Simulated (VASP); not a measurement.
# B2C (P3m1) in VASP: relaxation of cell and atoms with PBE

Aim: the relaxation of cell and atoms of B2C with PBE.

All numbers are computed with VASP 6.6.1; they aren't measurements. Logs are shortened: lines on timing, memory, paths and dates and some standing lists are left out, and cuts for length are marked.

## (1) The cell of the first run

The structure is trigonal, space group P3m1 (No. 156). Conventional cell: a = 3.086 Å, b = 3.086 Å, c = 3.281 Å, α = 90.00°, β = 90.00°, γ = 120.00°. Within 1.8 Å of B (site symmetry 3m) lie 1 B at 1.32 Å and 3 C at 1.80 Å. Within 1.8 Å of B (site symmetry 3m) lie 1 B at 1.32 Å. Within 2.4 Å of C (site symmetry 3m) lie 6 B at 1.80 to 2.08 Å.

The cell was generated, and may not be a known phase.

## (2) Relaxation of cell and atoms, PBE

INCAR

```
SYSTEM = B2C
ALGO = Normal
EDIFF = 1E-6
EDIFFG = -0.08
ENCUT = 600
GGA = PE
IBRION = 2
ISIF = 3
ISMEAR = 0
LASPH = .True.
LCHARG = .False.
LREAL = .False.
LWAVE = .False.
NELM = 60
NSW = 36
PREC = Accurate
SIGMA = 0.2
```

KPOINTS

```
k-points
0
Gamma
  7 7 6
  0 0 0
```

POSCAR

```
B2C
1.0
    3.0856981300      0.0000000000      0.0000000000
   -1.5428490600      2.6722929700      0.0000000000
    0.0000000000      0.0000000000      3.2807162600
B C
2 1
Direct
    0.0000000000      0.0000000000      0.8551321700
    0.0000000000      0.0000000000      0.4528832000
    0.3333333300      0.6666666700      0.7829061300
```

Potentials or basis: VASP PAW PBE potentials, release 64 (B, C).

The run is started by

```bash
$ cat potpaw_PBE.64/B/POTCAR potpaw_PBE.64/C/POTCAR > POTCAR
$ mpirun -np 1 vasp_std > vasp.out
```

OUTCAR:

```text
SYSTEM = B2C
   EDIFF = 1E-6
   EDIFFG = -0.08
   ENCUT = 600
   GGA = PE
   IBRION = 2
   ISIF = 3
   ISMEAR = 0
   LASPH = .True.
   LREAL = .False.
   NELM = 60
   NSW = 36
   PREC = Accurate

 ion  position               nearest neighbor table
   1  0.000  0.000  0.855-   2 1.32   3 1.80   3 1.80   3 1.80   2 1.96
   2  0.000  0.000  0.453-   1 1.32   1 1.96   3 2.08   3 2.08   3 2.08
   3  0.333  0.667  0.783-   1 1.80   1 1.80   1 1.80   2 2.08   2 2.08   2 2.08

  LATTYP: Found a hexagonal cell.
 ALAT       =     3.0856981300
 C/A-ratio  =     1.0632006508

  Lattice vectors:

 A1 = (   3.0856981300,   0.0000000000,   0.0000000000)
 A2 = (  -1.5428490600,   2.6722929700,   0.0000000000)
 A3 = (   0.0000000000,   0.0000000000,   3.2807162600)

Analysis of symmetry for initial positions (statically):
=====================================================================
 Subroutine PRICEL returns:
 Original cell was already a primitive cell.

 Routine SETGRP: Setting up the symmetry group for a
 hexagonal supercell.

 Subroutine GETGRP returns: Found  6 space group operations
 (whereof  6 operations were pure point group operations)
 out of a pool of 24 trial point group operations.

The static configuration has the point symmetry C_3v.

Analysis of symmetry for dynamics (positions and initial velocities):
=====================================================================
 Subroutine PRICEL returns:
 Original cell was already a primitive cell.

 Routine SETGRP: Setting up the symmetry group for a
 hexagonal supercell.

 Subroutine GETGRP returns: Found  6 space group operations
 (whereof  6 operations were pure point group operations)
 out of a pool of 24 trial point group operations.

The dynamic configuration has the point symmetry C_3v.

 Subroutine INISYM returns: Found  6 space group operations
 (whereof  6 operations are pure point group operations),
 and found     1 'primitive' translations

----------------------------------------------------------------------------------------

                                     Primitive cell

  volume of cell :      27.0524

  direct lattice vectors                    reciprocal lattice vectors
     3.085698130  0.000000000  0.000000000     0.324075771  0.187105233  0.000000000
    -1.542849060  2.672292970  0.000000000     0.000000000  0.374210467  0.000000000
     0.000000000  0.000000000  3.280716260     0.000000000  0.000000000  0.304811487

  length of vectors
     3.085698130  3.085698128  3.280716260     0.374210467  0.374210467  0.304811487

  position of ions in fractional coordinates (direct lattice)
     0.000000000  0.000000000  0.855132170
     0.000000000  0.000000000  0.452883200
     0.333333330  0.666666670  0.782906130

  ion indices of the primitive-cell ions
   primitive index   ion index
                 1           1
                 2           2
                 3           3

----------------------------------------------------------------------------------------

 KPOINTS: k-points

Automatic generation of k-mesh.
 Grid dimensions read from file:
 generate k-points for:    7    7    6

 Generating k-lattice:

  Cartesian coordinates                     Fractional coordinates (reciprocal lattice)
     0.046296539  0.026729319  0.000000000     0.142857143 -0.000000000  0.000000000
     0.000000000  0.053458638  0.000000000     0.000000000  0.142857143  0.000000000
     0.000000000  0.000000000  0.050801914     0.000000000  0.000000000  0.166666667

  Length of vectors
     0.053458638  0.053458638  0.050801914

  Shift w.r.t. Gamma in fractional coordinates (k-lattice)
     0.000000000  0.000000000  0.000000000

 Subroutine IBZKPT returns following result:
 ===========================================

 Found     40 irreducible k-points:

 Following reciprocal coordinates:
            Coordinates               Weight
  0.000000  0.000000  0.000000      1.000000
  0.142857 -0.000000  0.000000      6.000000
  0.285714 -0.000000  0.000000      6.000000
  0.428571 -0.000000  0.000000      6.000000
  0.142857  0.142857  0.000000      6.000000
  0.285714  0.142857  0.000000     12.000000
[... 16 lines left out ...]
  0.000000  0.142857  0.333333      6.000000
  0.285714 -0.000000  0.333333      6.000000
 [... further k-points ...]
   k-points           NKPTS =     40   k-points in BZ     NKDIM =     40   number of bands    NBANDS=      9
   number of dos      NEDOS =    301   number of ions     NIONS =      3
   total plane-waves  NPLWV =  21952
   dimension x,y,z NGX =    28 NGY =   28 NGZ =   28
   dimension x,y,z NGXF=    56 NGYF=   56 NGZF=   56
   ions per type =               2   1
   NGX,Y,Z   is equivalent  to a cutoff of  15.09, 15.09, 14.19 a.u.
   NGXF,Y,Z  is equivalent  to a cutoff of  30.17, 30.17, 28.38 a.u.
 SYSTEM =  B2C
   PREC   = accura    normal or accurate (medium, high low for compatibility)
   ISTART =      0    job   : 0-new  1-cont  2-samecut
   ICHARG =      2    charge: 1-file 2-atom 10-const
   ISPIN  =      1    spin polarized calculation?
   LNONCOLLINEAR =      F non collinear calculations
   LSORBIT =      F    spin-orbit coupling
   LASPH  =      T    aspherical Exc in radial PAW
   ENCUT  =  600.0 eV  44.10 Ry    6.64 a.u.   6.16  6.16  6.55*2*pi/ulx,y,z
   NELM   =     60;   NELMIN=  2; NELMDL= -5     # of ELM steps
   EDIFF  = 0.1E-05   stopping-criterion for ELM
   LREAL  =      F    real-space projection
   EDIFFG = -.8E-01   stopping-criterion for IOM
   NSW    =     36    number of steps for IOM
   IBRION =      2    ionic relax: 0-MD 1-quasi-New 2-CG
   NFREE  =      1    steps in history (QN), initial steepest desc. (CG)
   ISIF   =      3    stress and relaxation
   ISYM   =      2    0-nonsym 1-usesym 2-fastsym
   POTIM  = 0.5000    time-step for ionic-motion
   TEBEG  =    0.0;   TEEND  =   0.0 temperature during run
   PSTRESS=    0.0 pullay stress
   NELECT =      10.0000    total number of electrons
   NUPDOWN=      -1.0000    fix difference up-down
   EMIN   =  10.00;   EMAX   =-10.00  energy-range for DOS
   EFERMI =   0.00;   METHOD = LEGACY
   ISMEAR =     0;   SIGMA  =   0.20  broadening in eV -4-tet -1-fermi 0-gaus
   EFERMI_NEDOS =   21; number of points for ismear=-14 and -15
   IALGO  =     38    algorithm
   IMIX   =      4    mixing-type and parameters
     AMIX     =   0.40;   BMIX     =  1.00
     AMIX_MAG =   1.60;   BMIX_MAG =  1.00
  volume/ion in A,a.u.               =       9.02        60.85
  Fermi-wavevector in a.u.,A,eV,Ry     =   1.174914  2.220266 18.781796  1.380423
  Thomas-Fermi vector in A             =   2.311303
   LORBIT       =      0    0 simple, 1 ext, 2 COOP (PROOUT), +10 PAW based schemes
   GGA     = PE    functional components
   LHFCALC =     F    Hartree Fock is set to
   AEXX    =    0.0000 exact exchange contribution
   IVDW    =     0    specifies the selected vdW correction
   LEPSILON=     F    determine dielectric tensor
   LRPA    =     F    only Hartree local field effects (RPA)
 conjugate gradient relaxation of ions
 non-spin polarized calculation
 Gauss-broadening in eV      SIGMA  =   0.20
  energy-cutoff  :      600.00
  volume of cell :       27.05
 maximum number of plane-waves:       925
 NGX is ok and might be reduce to    28

--------------------------------------- Ionic step        1  -------------------------------------------

 number of electron      10.0000000 magnetization

 Free energy of the ion-electron system (eV)
  ---------------------------------------------------
  ext. energy  EPLUGINS =         0.00000000
  ---------------------------------------------------
  free energy    TOTEN  =       -16.77313055 eV

  energy without entropy =      -16.76098836  energy(sigma->0) =      -16.76705945

------------------------ aborting loop because EDIFF is reached ----------------------------------------

  FORCE on cell =-STRESS in cart. coord.  units (eV):
  Direction    XX          YY          ZZ          XY          YZ          ZX
  --------------------------------------------------------------------------------------
  -------------------------------------------------------------------------------------
  Total       -7.9477590     -7.9477590     13.9747818     -0.0000000      0.0000000      0.0000000
  in kB     -470.7053052   -470.7053056    827.6551874     -0.0000009      0.0000000      0.0000000
  external PRESSURE =     -37.9184745 kB  Pullay stress =       0.0000000 kB
[... 92 lines left out ...]
  FREE ENERGIE OF THE ION-ELECTRON SYSTEM (eV)
  ---------------------------------------------------
  free  energy   TOTEN  =       -19.2152503966 eV

  energy  without entropy=      -19.2049102522  energy(sigma->0) =      -19.21008032

[... ionic steps 4 to 12 ...]

--------------------------------------- Ionic step       13  -------------------------------------------

 number of electron      10.0000000 magnetization

------------------------ aborting loop because EDIFF is reached ----------------------------------------

  FORCE on cell =-STRESS in cart. coord.  units (eV):
  Direction    XX          YY          ZZ          XY          YZ          ZX
  --------------------------------------------------------------------------------------
  -------------------------------------------------------------------------------------
  Total        0.2067900      0.2067900     -0.0441261      0.0000000     -0.0000000      0.0000000
  in kB       16.7530018     16.7530018     -3.5748597      0.0000000     -0.0000000      0.0000000
  external PRESSURE =       9.9770479 kB  Pullay stress =       0.0000000 kB
[... 59 lines left out ...]
  energy  without entropy=      -21.5534681020  energy(sigma->0) =      -21.55854306

--------------------------------------- Ionic step       15  -------------------------------------------

 number of electron      10.0000000 magnetization

 Free energy of the ion-electron system (eV)
  ---------------------------------------------------
  ext. energy  EPLUGINS =         0.00000000
  ---------------------------------------------------
  free energy    TOTEN  =       -21.56390343 eV

  energy without entropy =      -21.55369309  energy(sigma->0) =      -21.55879826

 E-fermi :   7.5279     XC(G=0): -12.2259

 val. band max:        7.4901950867   @ k =   0.0000   0.1429   0.3333
 cond. band min:       7.6417941004   @ k =   0.0000   0.0000   0.3333
 fundamental gap:      0.1515990137
 Fermi energy:         7.5278903649

 k-point     1 :       0.0000    0.0000    0.0000
  band No.  band energies     occupation
      1     -11.0594      2.00000
      2       0.5111      2.00000
      3       1.6698      2.00000
      4       6.2168      2.00000
      5       6.2168      2.00000
      6      13.8293      0.00000
      7      13.8293      0.00000
      8      15.5638      0.00000
      9      18.3188      0.00000
[... 265 lines left out ...]
 k-point    24 :       0.2857   -0.0000    0.3333
  band No.  band energies     occupation
      1      -8.6866      2.00000
      2      -1.8918      2.00000
      3       0.5598      2.00000
      4       4.4125      2.00000
      5       6.1447      2.00000
      6      12.1776      0.00000
      7      13.1646      0.00000
      8      13.5898      0.00000
      9      19.4080      0.00000

 [... further k-points ...]

------------------------ aborting loop because EDIFF is reached ----------------------------------------

  FORCE on cell =-STRESS in cart. coord.  units (eV):
  Direction    XX          YY          ZZ          XY          YZ          ZX
  --------------------------------------------------------------------------------------
  -------------------------------------------------------------------------------------
  Total        0.0279859      0.0279859     -0.0356049      0.0000000     -0.0000000     -0.0000000
  in kB        2.2584503      2.2584503     -2.8732955      0.0000000     -0.0000000     -0.0000000
  external PRESSURE =       0.5478684 kB  Pullay stress =       0.0000000 kB
[... 18 lines left out ...]
  FREE ENERGIE OF THE ION-ELECTRON SYSTEM (eV)
  ---------------------------------------------------
  free  energy   TOTEN  =       -21.5639034279 eV

  energy  without entropy=      -21.5536930939  energy(sigma->0) =      -21.55879826

 reached required accuracy - stopping structural energy minimisation
```

It took 68 s on 1 thread of Intel Xeon 8481C, shared host; peak memory 0.16 GiB.

Results:

* Free energy: -21.5639 eV
* Relaxed volume: 6.62 Å³/atom
* Relaxed cell: a = 2.624 Å, b = 2.624 Å, c = 3.330 Å, α = 90.00°, β = 90.00°, γ = 120.00°
* Space group after relaxing (to 0.1 Å): P-6m2 (No. 187)
* Pressure after relaxing: 0.1 GPa
* Largest force after relaxing: 0.041 eV/Å
* Band gap on the k mesh: zero (bands 5 and 6 overlap by 3.13 eV)

Forces on the atoms (eV/Å):
```
B    0.000  0.000  0.041
B    0.000  0.000 -0.007
C    0.000  0.000 -0.034
```

Stress tensor (GPa, compression positive):
```
 0.23  0.00  0.00
 0.00  0.23  0.00
 0.00  0.00 -0.29
```

Final structure:
```yaml
crystal:
  lattice:
    - [2.62392, 0.00000, 0.00000]
    - [-1.31196, 2.27238, 0.00000]
    - [0.00000, 0.00000, 3.32972]
  atoms:
    - { symbol: B, position: [0.00000, 0.00000, 0.94198] }
    - { symbol: B, position: [0.00000, 0.00000, 0.45151] }
    - { symbol: C, position: [0.33333, 0.66667, 0.69743] }
```

Caveat: the volume moved by over 15 % at a fixed basis, so the end points are rough; the relaxation stopped at a loose force limit of 0.08 eV/Å, so its end isn't a converged minimum.

The gap in the log of VASP goes by the Fermi energy; the results here count the filled bands.